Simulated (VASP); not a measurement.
# Si2W (I4/mmm) in VASP: notebook, part 2 of 2

VASP 6.6.1. The steps go on from the part before.

## (4) Single point, LDA

Contents of INCAR:

```
ALGO = Normal ; EDIFF = 1E-6
ENCUT = 520 ; GGA = CA
ISIF = 2 ; ISMEAR = 0
LASPH = True ; LCHARG = False
LREAL = False ; LWAVE = False
NBANDS = 18 ; NELM = 80
PREC = Accurate ; SIGMA = 0.15
```

Contents of KPOINTS:

```
k-points
0
Gamma
  18 18 18
```

Contents of POSCAR:

```
Si2W
1.0
   -1.6165447397      1.6165447397      3.7731770770
    1.6165447397     -1.6165447397      3.7731770770
    1.6165447397      1.6165447397     -3.7731770770
Si W
2 1
Direct
    0.3024997701      0.3024997701      0.0000000000
    0.6975002299      0.6975002299      0.0000000000
    0.0000000000      0.0000000000      0.0000000000
```

Potentials or basis: VASP PAW LDA potentials, release 64 (Si, W_sv).

The run is started by

```console
> cat potpaw_LDA.64/Si/POTCAR potpaw_LDA.64/W_sv/POTCAR > POTCAR
> mpirun -np 1 vasp_std > vasp.out
```

OUTCAR:

```text
EDIFF = 1E-6
   ENCUT = 520
   GGA = CA
   ISIF = 2
   ISMEAR = 0
   LASPH = True
   LREAL = False
   NELM = 80
   PREC = Accurate

 ion  position               nearest neighbor table
   1  0.302  0.302  0.000-   3 2.28   2 2.42   2 2.42   2 2.42   2 2.42   3 2.73   3 2.73   3 2.73
                             3 2.73   2 2.98
   2  0.698  0.698  0.000-   3 2.28   1 2.42   1 2.42   1 2.42   1 2.42   3 2.73   3 2.73   3 2.73
                             3 2.73   1 2.98
   3  0.000  0.000  0.000-   1 2.28   2 2.28   2 2.73   1 2.73   2 2.73   1 2.73   2 2.73   1 2.73
                             1 2.73   2 2.73

  LATTYP: Found a body centered tetragonal cell.
 ALAT       =     3.2330894794
 C/A-ratio  =     2.3341000000

  Lattice vectors:

 A1 = (  -1.6165447397,   1.6165447397,   3.7731770770)
 A2 = (   1.6165447397,  -1.6165447397,   3.7731770770)
 A3 = (   1.6165447397,   1.6165447397,  -3.7731770770)

Analysis of symmetry for initial positions (statically):
=====================================================================
 Subroutine PRICEL returns:
 Original cell was already a primitive cell.

 Routine SETGRP: Setting up the symmetry group for a
 body centered tetragonal supercell.

 Subroutine GETGRP returns: Found 16 space group operations
 (whereof 16 operations were pure point group operations)
 out of a pool of 16 trial point group operations.

The static configuration has the point symmetry D_4h.

Analysis of symmetry for dynamics (positions and initial velocities):
=====================================================================
 Subroutine PRICEL returns:
 Original cell was already a primitive cell.

 Routine SETGRP: Setting up the symmetry group for a
 body centered tetragonal supercell.

 Subroutine GETGRP returns: Found 16 space group operations
 (whereof 16 operations were pure point group operations)
[... 121 lines left out ...]
   IALGO  =     38    algorithm
   IMIX   =      4    mixing-type and parameters
     AMIX     =   0.40;   BMIX     =  1.00
     AMIX_MAG =   1.60;   BMIX_MAG =  1.00
  volume/ion in A,a.u.               =      13.15        88.72
  Fermi-wavevector in a.u.,A,eV,Ry     =   1.347622  2.546637 24.709347  1.816086
  Thomas-Fermi vector in A             =   2.475358
   LORBIT       =      0    0 simple, 1 ext, 2 COOP (PROOUT), +10 PAW based schemes
   GGA     = CA    functional components
   LHFCALC =     F    Hartree Fock is set to
   AEXX    =    0.0000 exact exchange contribution
   IVDW    =     0    specifies the selected vdW correction
   LEPSILON=     F    determine dielectric tensor
   LRPA    =     F    only Hartree local field effects (RPA)
 non-spin polarized calculation
 Gauss-broadening in eV      SIGMA  =   0.15
  energy-cutoff  :      520.00
  volume of cell :       39.44
 maximum number of plane-waves:      1080
 NGX is ok and might be reduce to    36

 number of electron      21.9999999 magnetization

 Free energy of the ion-electron system (eV)
  ---------------------------------------------------
  ext. energy  EPLUGINS =         0.00000000
  ---------------------------------------------------
  free energy    TOTEN  =       -25.95504172 eV

  energy without entropy =      -25.94773929  energy(sigma->0) =      -25.95139051

 E-fermi :  12.1264     XC(G=0): -12.7393

 val. band max:       12.1218760271   @ k =   0.3889   0.1667   0.1111
 cond. band min:      12.1320310332   @ k =   0.3889   0.2222   0.0556
 fundamental gap:      0.0101550061
 Fermi energy:        12.1264016314

 k-point     1 :       0.0000    0.0000    0.0000
  band No.  band energies     occupation
      1     -61.1827      2.00000
      2     -25.9471      2.00000
      3     -25.6209      2.00000
      4     -25.6209      2.00000
      5      -2.3552      2.00000
      6       6.2456      2.00000
[... 481 lines left out ...]
      5      -1.4945      2.00000
      6       5.5535      2.00000
[... 10 lines left out ...]
     17      19.0754      0.00000
     18      19.5469      0.00000

 [... further k-points ...]

------------------------ aborting loop because EDIFF is reached ----------------------------------------

  FORCE on cell =-STRESS in cart. coord.  units (eV):
  Direction    XX          YY          ZZ          XY          YZ          ZX
  --------------------------------------------------------------------------------------
  -------------------------------------------------------------------------------------
  Total       -0.9176259     -0.9176259     10.3248984      0.0000000      0.0000000      0.0000000
  in kB      -37.2763684    -37.2763684    419.4244388      0.0000000      0.0000000      0.0000000
  external PRESSURE =     114.9572340 kB  Pullay stress =       0.0000000 kB

 VOLUME and BASIS-vectors are now :
 -----------------------------------------------------------------------------
  energy-cutoff  :      520.00
  volume of cell :       39.44
      direct lattice vectors                 reciprocal lattice vectors
    -1.616544740  1.616544740  3.773177077     0.000000000  0.309301678  0.132514321
     1.616544740 -1.616544740  3.773177077     0.309301678  0.000000000  0.132514321
     1.616544740  1.616544740 -3.773177077     0.309301678  0.309301678  0.000000000

 POSITION                                       TOTAL-FORCE (eV/Angst)
 -----------------------------------------------------------------------------------
      0.00000      0.00000      2.28277         0.000000      0.000000      5.324081
      0.00000      0.00000      5.26358        -0.000000     -0.000000     -5.324081
      0.00000      0.00000      0.00000         0.000000      0.000000      0.000000
 -----------------------------------------------------------------------------------
    total drift:                               -0.000000      0.000000      0.000000

  FREE ENERGIE OF THE ION-ELECTRON SYSTEM (eV)
  ---------------------------------------------------
  free  energy   TOTEN  =       -25.9550417204 eV

  energy  without entropy=      -25.9477392920  energy(sigma->0) =      -25.95139051
```

Run time: 2.7 min. Hardware: 1 thread of Intel Xeon 6975P-C (Granite Rapids), shared host; peak memory 0.42 GiB.

Results:

| Property | Result |
| --- | --- |
| Free energy | -25.9550 eV |
| Pressure | 11.5 GPa |
| Largest force | 5.324 eV/Å |
| Band gap on the k mesh | zero (bands 11 and 12 overlap by 1.84 eV) |

Forces on the atoms (eV/Å):
```
Si   0.000  0.000  5.324
Si   0.000  0.000 -5.324
W    0.000  0.000  0.000
```

Caveat: the stress differs along the axes, from -4 to 42 GPa; spin-orbit coupling is left out, which moves the levels of the heavy elements; forces of over 1 eV/Å act on the atoms, so gaps and moduli don't describe the material at rest.

## (5) Single point, LDA

Contents of INCAR:

```
PREC = Accurate ; ENCUT = 520
EDIFF = 1E-6 ; ISMEAR = 0
SIGMA = 0.15 ; LREAL = False
LASPH = True ; NELM = 80
ALGO = Normal ; ISIF = 2
LWAVE = False ; LCHARG = True
GGA = CA ; LELF = True
LVHAR = True ; NBANDS = 18
```

Contents of KPOINTS:

```
regular mesh
0
Gamma
  18 18 18
```

Contents of POSCAR:

```
Si2W
1.0
   -1.6165447397      1.6165447397      3.7731770770
    1.6165447397     -1.6165447397      3.7731770770
    1.6165447397      1.6165447397     -3.7731770770
Si W
2 1
Direct
    0.3239472109      0.3239472109      0.0000000000
    0.6760527891      0.6760527891      0.0000000000
    0.0000000000      0.0000000000      0.0000000000
```

Potentials or basis: VASP PAW LDA potentials, release 64 (Si, W_sv).

The run is started by

```console
> cat potpaw_LDA.64/Si/POTCAR potpaw_LDA.64/W_sv/POTCAR > POTCAR
> mpirun -np 1 vasp_std > vasp.out
```

OUTCAR:

```text
PREC = Accurate
   ENCUT = 520
   EDIFF = 1E-6
   ISMEAR = 0
   LREAL = False
   LASPH = True
   NELM = 80
   ISIF = 2
   GGA = CA

 ion  position               nearest neighbor table
   1  0.324  0.324  0.000-   3 2.44   2 2.54   2 2.54   2 2.54   2 2.54   3 2.64   3 2.64   3 2.64
                             3 2.64   2 2.66
   2  0.676  0.676  0.000-   3 2.44   1 2.54   1 2.54   1 2.54   1 2.54   3 2.64   3 2.64   3 2.64
                             3 2.64   1 2.66
   3  0.000  0.000  0.000-   1 2.44   2 2.44   2 2.64   1 2.64   2 2.64   2 2.64   2 2.64   1 2.64
                             1 2.64   1 2.64

  LATTYP: Found a body centered tetragonal cell.
 ALAT       =     3.2330894794
 C/A-ratio  =     2.3341000000

  Lattice vectors:

 A1 = (  -1.6165447397,   1.6165447397,   3.7731770770)
 A2 = (   1.6165447397,  -1.6165447397,   3.7731770770)
 A3 = (   1.6165447397,   1.6165447397,  -3.7731770770)

Analysis of symmetry for initial positions (statically):
=====================================================================
 Subroutine PRICEL returns:
 Original cell was already a primitive cell.

 Routine SETGRP: Setting up the symmetry group for a
[... 171 lines left out ...]
 E-fermi :  12.1855     XC(G=0): -12.7614

 val. band max:       12.1578193631   @ k =  -0.0556  -0.1667   0.0556
 cond. band min:      12.1898077269   @ k =  -0.3889  -0.4444   0.3333
 fundamental gap:      0.0319883637
 Fermi energy:        12.1854862948

 k-point     1 :       0.0000    0.0000    0.0000
  band No.  band energies     occupation
      1     -61.1207      2.00000
      2     -25.7215      2.00000
      3     -25.6184      2.00000
      4     -25.6184      2.00000
      5      -2.0444      2.00000
      6       5.6585      2.00000
[... 481 lines left out ...]
      5      -1.1524      2.00000
      6       5.6208      2.00000
[... 10 lines left out ...]
     17      18.7414      0.00000
     18      20.0470      0.00000

 [... further k-points ...]

------------------------ aborting loop because EDIFF is reached ----------------------------------------

  FORCE on cell =-STRESS in cart. coord.  units (eV):
  Direction    XX          YY          ZZ          XY          YZ          ZX
  --------------------------------------------------------------------------------------
  -------------------------------------------------------------------------------------
  Total       -1.3973969     -1.3973969      4.5801288      0.0000000      0.0000000     -0.0000000
  in kB      -56.7659249    -56.7659249    186.0568394      0.0000000      0.0000000     -0.0000000
  external PRESSURE =      24.1749965 kB  Pullay stress =       0.0000000 kB

 VOLUME and BASIS-vectors are now :
 -----------------------------------------------------------------------------
  energy-cutoff  :      520.00
  volume of cell :       39.44
      direct lattice vectors                 reciprocal lattice vectors
    -1.616544740  1.616544740  3.773177077     0.000000000  0.309301678  0.132514321
     1.616544740 -1.616544740  3.773177077     0.309301678  0.000000000  0.132514321
     1.616544740  1.616544740 -3.773177077     0.309301678  0.309301678  0.000000000

 POSITION                                       TOTAL-FORCE (eV/Angst)
 -----------------------------------------------------------------------------------
      0.00000      0.00000      2.44462        -0.000000     -0.000000      1.894630
      0.00000      0.00000      5.10173         0.000000      0.000000     -1.894630
      0.00000      0.00000      0.00000         0.000000      0.000000     -0.000000
 -----------------------------------------------------------------------------------
    total drift:                                0.000000     -0.000000      0.000000

  FREE ENERGIE OF THE ION-ELECTRON SYSTEM (eV)
  ---------------------------------------------------
  free  energy   TOTEN  =       -27.1264790409 eV

  energy  without entropy=      -27.1233831053  energy(sigma->0) =      -27.12493107
```

OSZICAR:

```text
N       E                     dE             d eps       ncg     rms          rms(c)
DAV:   1     0.130327628221E+03    0.13033E+03   -0.10872E+04 17280   0.124E+03
DAV:   2    -0.233861279430E+02   -0.15371E+03   -0.14996E+03 19870   0.324E+02
DAV:   3    -0.279901332616E+02   -0.46040E+01   -0.45464E+01 21562   0.505E+01
DAV:   4    -0.280317178808E+02   -0.41585E-01   -0.41518E-01 20748   0.503E+00
DAV:   5    -0.280321632022E+02   -0.44532E-03   -0.44530E-03 20594   0.552E-01    0.265E+01
DAV:   6    -0.272474875182E+02    0.78468E+00   -0.32871E+00 18824   0.128E+01    0.945E+00
DAV:   7    -0.271521169296E+02    0.95371E-01   -0.19923E-01 18344   0.269E+00    0.465E+00
DAV:   8    -0.271269773765E+02    0.25140E-01   -0.39162E-02 19696   0.147E+00    0.298E-01
DAV:   9    -0.271266222211E+02    0.35516E-03   -0.85195E-04 20574   0.242E-01    0.174E-01
DAV:  10    -0.271264842749E+02    0.13795E-03   -0.17265E-04 19862   0.130E-01    0.252E-02
DAV:  11    -0.271264792594E+02    0.50154E-05   -0.15637E-05 19928   0.388E-02    0.146E-02
DAV:  12    -0.271264790409E+02    0.21852E-06   -0.88049E-07 10600   0.672E-03
   1 F= -.27126479E+02 E0= -.27124931E+02  d E =-.309594E-02
```

stdout:

```text
POSCAR found type information on POSCAR SiW
 POSCAR found :  2 types and       3 ions
 scaLAPACK will be used
 LDA part: xc-table for (Slater(with rela. corr.)+CA(PZ))
 , standard interpolation
 POSCAR, INCAR and KPOINTS ok, starting setup
 FFT: planning ... GRIDC
 FFT: planning ... GRID_SOFT
 FFT: planning ... GRID
 WAVECAR not read
 entering main loop
```

It took 2.5 min on 1 thread of Intel Xeon 6975P-C (Granite Rapids), shared host; peak memory 0.42 GiB.

Results:

```
Free energy            : -27.1265 eV
Pressure               : 2.4 GPa
Largest force          : 1.895 eV/Å
Band gap on the k mesh : zero (bands 11 and 12 overlap by 1.35 eV)
```

Forces on the atoms (eV/Å):
```
Si   0.000  0.000  1.895
Si   0.000  0.000 -1.895
W    0.000  0.000  0.000
```

Stress tensor (GPa, compression positive):
```
-5.68  0.00  0.00
 0.00 -5.68  0.00
 0.00  0.00 18.61
```

Caveat: the stress differs along the axes, from -6 to 19 GPa; spin-orbit coupling is left out, which moves the levels of the heavy elements; forces of over 1 eV/Å act on the atoms, so gaps and moduli don't describe the material at rest.

## (6) Single point, LDA

Contents of INCAR:

```
SYSTEM = Si2W
PREC = Accurate ; ENCUT = 520
EDIFF = 1E-6 ; ISMEAR = 0
SIGMA = 0.15 ; LREAL = .FALSE.
LASPH = .TRUE. ; NELM = 100
ALGO = Normal ; ISIF = 2
LWAVE = .FALSE. ; LCHARG = .TRUE.
GGA = CA ; LELF = .TRUE.
LVHAR = .TRUE. ; NBANDS = 18
```

Contents of KPOINTS:

```
Automatic mesh
0
G
  18 18 18
  0 0 0
```

Contents of POSCAR:

```
Si2W
1.0
   -1.6165447397      1.6165447397      3.7731770770
    1.6165447397     -1.6165447397      3.7731770770
    1.6165447397      1.6165447397     -3.7731770770
Si W
2 1
Direct
    0.3668292265      0.3668292265      0.0000000000
    0.6331707735      0.6331707735      0.0000000000
    0.0000000000      0.0000000000      0.0000000000
```

Potentials or basis: VASP PAW LDA potentials, release 64 (Si, W_sv).

The run is started by

```console
> cat potpaw_LDA.64/Si/POTCAR potpaw_LDA.64/W_sv/POTCAR > POTCAR
> mpirun -np 1 vasp_std > vasp.out
```

Wall time 2.5 min (1 thread of Intel Xeon 6975P-C (Granite Rapids), shared host); peak memory 0.42 GiB.

The run converged. Its results:

* Free energy: -25.3284 eV
* Pressure: 23.0 GPa
* Largest force: 9.550 eV/Å
* Band gap on the k mesh: zero (bands 11 and 12 overlap by 0.46 eV)

Forces on the atoms (eV/Å):
```
Si   0.000  0.000 -9.550
Si   0.000  0.000  9.550
W    0.000  0.000  0.000
```

Stress tensor (GPa, compression positive):
```
 6.45  0.00  0.00
 0.00  6.45  0.00
 0.00  0.00 56.24
```

Levels at points of the mesh, in eV from the Fermi level:
```tsv
k point	band 9	band 10	band 11	band 12	band 13	band 14
(0.00, 0.00, 0.00)	-2.17	-2.17	-0.46	1.00	1.00	4.35
(0.50, 0.00, 0.00)	-4.34	-1.88	-0.22	2.08	3.40	4.16
(0.50, 0.50, 0.00)	-3.78	-3.09	-2.99	2.39	2.54	4.02
(0.50, 0.50, 0.50)	-0.69	-0.69	-0.34	-0.34	-0.31	4.30
```

Caveat: the stress differs along the axes, from 6 to 56 GPa; spin-orbit coupling is left out, which moves the levels of the heavy elements; forces of over 1 eV/Å act on the atoms, so gaps and moduli don't describe the material at rest.

## (7) Summary

```tsv
cell	gap on the mesh (eV)	pressure (GPa)	largest force (eV/Å)
a = 4.256 Å, angles 133.8, 133.8, 67.3°, 3 atoms, atomic positions A	none	11.2	2.87
a = 4.573 Å, angles 139.8, 139.8, 58.1°, 3 atoms, atomic positions B	none	5.7	4.09
a = 4.412 Å, angles 137.0, 137.0, 62.4°, 3 atoms, atomic positions B	none	11.5	5.32
a = 4.412 Å, angles 137.0, 137.0, 62.4°, 3 atoms, atomic positions A	none	2.4	1.89
a = 4.412 Å, angles 137.0, 137.0, 62.4°, 3 atoms, atomic positions C	none	23.0	9.55
```

Alike in all rows: task single point; level LDA; potentials or basis VASP PAW LDA potentials, release 64 (Si, W_sv); no spin polarisation; k mesh 18 × 18 × 18; cutoff (eV) 520; smearing gaussian 0.15 eV.

Caveats: spin-orbit coupling is left out, which moves the levels of the heavy elements; forces of over 1 eV/Å act on the atoms, so gaps and moduli don't describe the material at rest; the stress differs along the axes, from -16 to 66 GPa (at least some runs); the stress differs along the axes, from 1 to 8 GPa (at least some runs); the stress differs along the axes, from -4 to 42 GPa (at least some runs); the stress differs along the axes, from -6 to 19 GPa (at least some runs); the stress differs along the axes, from 6 to 56 GPa (at least some runs).

Absolute energies hang on the potentials; compare differences alone.

The gap in the log of VASP goes by the Fermi energy; the results here count the filled bands.